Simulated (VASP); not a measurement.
# LaN in VASP: further runs, part 2 of 2

VASP 6.6.1.

## Step 4: Single point, PBE

The input, INCAR:

```
ALGO = Normal
EDIFF = 1E-6
ENCUT = 520
GGA = PE
ISIF = 2
ISMEAR = -1
LASPH = True
LCHARG = True
LELF = True
LREAL = Auto
LVHAR = True
LWAVE = False
NBANDS = 78
NELM = 80
PREC = Accurate
SIGMA = 0.1
```

The input, KPOINTS:

```
k-points
0
Gamma
  3 2 2
```

The input, POSCAR:

```
LaN
1.0
    5.7540760000     -0.0548590000     -0.5652460000
    0.2246590000      7.3444360000      0.1331880000
    0.0854480000      0.9412290000      7.1234440000
La N
8 8
Direct
    0.5007437731      0.9482637535      0.2326711717
    0.6002544810      0.8752703284      0.8096121679
    0.7971850795      0.3168905638      0.0904427208
    0.1095782411      0.0436294575      0.8967292706
    0.9841799307      0.8824840427      0.4939834558
    0.3591390842      0.2064529218      0.5117253507
    0.3149948211      0.5456502389      0.1723226151
    0.2721746159      0.5288329378      0.7425860878
    0.1254051405      0.1031779054      0.2653127750
    0.7328720149      0.4003360851      0.6940902480
    0.6601809272      0.6365776747      0.1132486085
    0.0488468102      0.8032764338      0.1485401840
    0.8807922177      0.2491610259      0.5619367569
    1.0067824320      0.3511580009      0.4799359286
    0.8473120238      0.5087150951      0.7305822838
    0.8558648078      0.8368564641      0.1241282897
```

Potentials or basis: VASP PAW PBE potentials, release 64 (La, N).

Run with:

```console
> cat potpaw_PBE.64/La/POTCAR potpaw_PBE.64/N/POTCAR > POTCAR
> mpirun -np 1 vasp_std > vasp.out
```

OUTCAR:

```text
EDIFF = 1E-6
   ENCUT = 520
   GGA = PE
   ISIF = 2
   ISMEAR = -1
   LASPH = True
   LREAL = Auto
   NELM = 80
   PREC = Accurate

 ion  position               nearest neighbor table
   1  0.501  0.948  0.233-  16 2.43   9 2.48   6 3.11   4 3.15   5 3.22   7 3.24   2 3.26   3 3.31
                             5 3.67
   2  0.600  0.875  0.810-  16 2.57  11 2.58   6 3.20   4 3.22   1 3.26   4 3.26   8 3.27   5 3.30

   3  0.797  0.317  0.090-  11 2.50   9 2.56   4 3.22   1 3.31   7 3.37   7 3.51
   4  0.110  0.044  0.897-  12 2.39  16 2.62   1 3.15   3 3.22   2 3.22   2 3.26   6 3.31   5 3.32

   5  0.984  0.882  0.494-   9 2.34  12 2.69   1 3.22   6 3.26   8 3.26   2 3.30   4 3.32   1 3.67

   6  0.359  0.206  0.512-  14 2.26   9 2.36   1 3.11   8 3.14   2 3.20   7 3.21   5 3.26   4 3.31

   7  0.315  0.546  0.172-  11 2.17  12 2.39   8 3.10   6 3.21   1 3.24   3 3.37   3 3.51
   8  0.272  0.529  0.743-  15 2.46   7 3.10   6 3.14   5 3.26   2 3.27
   9  0.125  0.103  0.265-   5 2.34   6 2.36   1 2.48   3 2.56
  10  0.733  0.400  0.694-  15 1.09
  11  0.660  0.637  0.113-   7 2.17   3 2.50   2 2.58
  12  0.049  0.803  0.149-  16 1.13   4 2.39   7 2.39   5 2.69
[... 213 lines left out ...]
      1     -23.6197      2.00000
      2     -23.3702      2.00000
      3     -23.2658      2.00000
      4     -23.1085      2.00000
      5     -22.9806      2.00000
      6     -22.9509      2.00000
[... 621 lines left out ...]
     75      10.6638      0.00001
     76      10.7691      0.00000
 [bands above 76 left out]

------------------------ aborting loop because EDIFF is reached ----------------------------------------

  FORCE on cell =-STRESS in cart. coord.  units (eV):
  Direction    XX          YY          ZZ          XY          YZ          ZX
  --------------------------------------------------------------------------------------
  -------------------------------------------------------------------------------------
  Total       39.9241961     31.8654569     17.0234625      8.4844985      5.3226297     -5.4124147
  in kB      212.7642428    169.8175659     90.7215289     45.2156357     28.3653871    -28.8438698
  external PRESSURE =     157.7677792 kB  Pullay stress =       0.0000000 kB

 VOLUME and BASIS-vectors are now :
 -----------------------------------------------------------------------------
  energy-cutoff  :      520.00
  volume of cell :      300.64
      direct lattice vectors                 reciprocal lattice vectors
     5.754076000 -0.054859000 -0.565246000     0.173603496 -0.005285259 -0.001384082
     0.224659000  7.344436000  0.133188000    -0.000469799  0.136498833 -0.018030115
     0.085448000  0.941229000  7.123444000     0.013784239 -0.002971523  0.140608819

 POSITION                                       TOTAL-FORCE (eV/Angst)
 -----------------------------------------------------------------------------------
      3.11423      7.15599      1.50067        -0.867527     -0.561791      0.223731
      3.71973      7.15747      5.54451         0.206772     -0.939042      0.217999
      4.66598      2.36878      0.23586         1.104160      1.029671      0.637146
      0.71695      1.15845      6.33167        -0.118793      0.845022      0.261535
      5.90351      6.89231      3.08010        -0.546376     -0.560869     -1.314233
      2.15662      1.97823      3.46974         1.853549      0.129394     -0.092350
[... 8 lines left out ...]
      5.05221      4.37739      4.79308         9.457451     11.472912      2.703859
      5.12333      6.21612      0.51191        -8.869544      3.135792      0.519610
 -----------------------------------------------------------------------------------
    total drift:                               -0.000697      0.001765      0.001776

  FREE ENERGIE OF THE ION-ELECTRON SYSTEM (eV)
  ---------------------------------------------------
  free  energy   TOTEN  =      -102.8608196624 eV

  energy  without entropy=     -102.4655636813  energy(sigma->0) =     -102.66319167
```

OSZICAR:

```text
N       E                     dE             d eps       ncg     rms          rms(c)
DAV:   1     0.194746325147E+04    0.19475E+04   -0.43154E+04  1248   0.246E+03
DAV:   2     0.710048432355E+03   -0.12374E+04   -0.11782E+04  1608   0.499E+02
DAV:   3     0.957651969865E+02   -0.61428E+03   -0.60161E+03  2072   0.339E+02
[... 11 lines left out ...]
DAV:  15    -0.102860794375E+03   -0.37725E-04   -0.46654E-04  2384   0.124E-01    0.227E-02
DAV:  16    -0.102860812113E+03   -0.17737E-04   -0.12905E-04  2424   0.608E-02    0.891E-03
DAV:  17    -0.102860818087E+03   -0.59744E-05   -0.35091E-05  1960   0.341E-02    0.465E-03
DAV:  18    -0.102860819285E+03   -0.11973E-05   -0.89803E-06  1344   0.175E-02    0.229E-03
DAV:  19    -0.102860819662E+03   -0.37783E-06   -0.41791E-06  1304   0.148E-02
   1 F= -.10286082E+03 E0= -.10266319E+03  d E =-.395256E+00
```

Wall time 7.3 min (1 thread of Intel Xeon Platinum 8488C (Sapphire Rapids), shared host); peak memory 0.43 GiB.

Results:

```
Free energy            : -102.8608 eV
Pressure               : 15.8 GPa
Largest force          : 15.534 eV/Å
Band gap on the k mesh : zero (bands 64 and 65 overlap by 0.02 eV)
```

Forces in eV/Å, atoms in the order of the input:
```
La   -0.868  -0.562   0.224
La    0.207  -0.939   0.218
La    1.104   1.030   0.637
La   -0.119   0.845   0.262
La   -0.546  -0.561  -1.314
La    1.854   0.129  -0.092
La   -1.250  -0.513   0.747
La    0.496   0.283  -0.625
N     0.396   0.771  -0.674
N   -11.818 -10.050  -0.793
N    -0.914  -1.160  -0.651
N    10.406  -3.611   0.710
N    -2.623  -4.287   0.577
N     3.087   4.015  -2.448
N     9.457  11.473   2.704
N    -8.870   3.136   0.520
```

Levels at points of the mesh, in eV from the Fermi level:
| k point | band 62 | band 63 | band 64 | band 65 | band 66 | band 67 |
| --- | --- | --- | --- | --- | --- | --- |
| (0.00, 0.00, 0.00) | -0.32 | -0.19 | -0.06 | 0.05 | 0.15 | 0.47 |
| (0.00, 0.50, 0.00) | -0.59 | -0.36 | -0.09 | 0.11 | 0.25 | 0.45 |
| (0.00, 0.00, 0.50) | -0.49 | -0.29 | -0.13 | 0.21 | 0.37 | 0.41 |
| (0.00, 0.50, 0.50) | -0.32 | -0.09 | -0.06 | 0.16 | 0.32 | 0.41 |

Caveat: the k points lie up to 0.44 Å⁻¹ apart; the standard files for N, O and F lose accuracy on very short bonds; spin-orbit coupling is left out, which moves the levels of the heavy elements.

## Step 5: Overview

```csv
cell,gap on the mesh (eV),pressure (GPa),largest force (eV/Å)
"as given, atomic positions A",none,2.2,5.24
"as given, atomic positions B",none,6.0,3.59
"as given, atomic positions C",none,15.8,15.53
```

Alike in all rows: task single point; level PBE; potentials or basis VASP PAW PBE potentials, release 64 (La, N); no spin polarisation; k mesh 3 × 2 × 2; cutoff (eV) 520; smearing fermi-dirac 0.1 eV.

Caveats: all runs use coarse meshes; spin-orbit coupling is left out, which moves the levels of the heavy elements; the standard files for N, O and F lose accuracy on very short bonds (at least some runs).

Total energies depend on the potentials used, so only differences within one code and one set of settings carry meaning.
